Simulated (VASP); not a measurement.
Wanted: the native input for a VASP 6.6.1 run.

```
Task                   : single point
Functional             : PBE
Potentials or basis    : VASP PAW PBE potentials, release 64 (Ti_sv, B)
Cutoff                 : 500 eV
k mesh                 : 10 × 10 × 8
Occupations            : fermi-dirac, width 0.1 eV
Spin                   : no spin polarisation
Dipole correction      : no
Further INCAR settings : ALGO = Normal; EDIFF = 1e-06; NBANDS = 16
```

The structure of TiB2 lies in POSCAR:

```
TiB2
1.0
    3.0291975047     -0.0007684167      0.0000000000
   -1.5152642208      2.6260528019      0.0000000000
    0.0000000000      0.0000000000      3.2261840494
Ti B
1 2
Direct
    0.0000000000      0.0000000000      0.0000000000
    0.3333950852      0.6667284040      0.5000000000
    0.6666049148      0.3332715960      0.5000000000
```

One way to write it, as run:

INCAR

```
PREC = Accurate ; ENCUT = 500
EDIFF = 1E-6 ; ISMEAR = -1
SIGMA = 0.1 ; LREAL = False
LASPH = True ; NELM = 120
ALGO = Normal ; ISIF = 2
LWAVE = False ; LCHARG = False
GGA = PE ; NBANDS = 16
GGA_COMPAT = False
```

KPOINTS

```
regular mesh
0
Gamma
  10 10 8
```

Potentials or basis: VASP PAW PBE potentials, release 64 (Ti_sv, B).

The run is started by

```sh
$ cat potpaw_PBE.64/Ti_sv/POTCAR potpaw_PBE.64/B/POTCAR > POTCAR
$ mpirun -np 1 vasp_std > vasp.out
```

It gave:

```
Pressure               : 0.5 GPa
Band gap on the k mesh : zero (bands 9 and 10 overlap by 0.58 eV)
```

Run time: 99 s on 1 thread of Intel Xeon 8481C (shared host), peak memory 0.22 GiB.
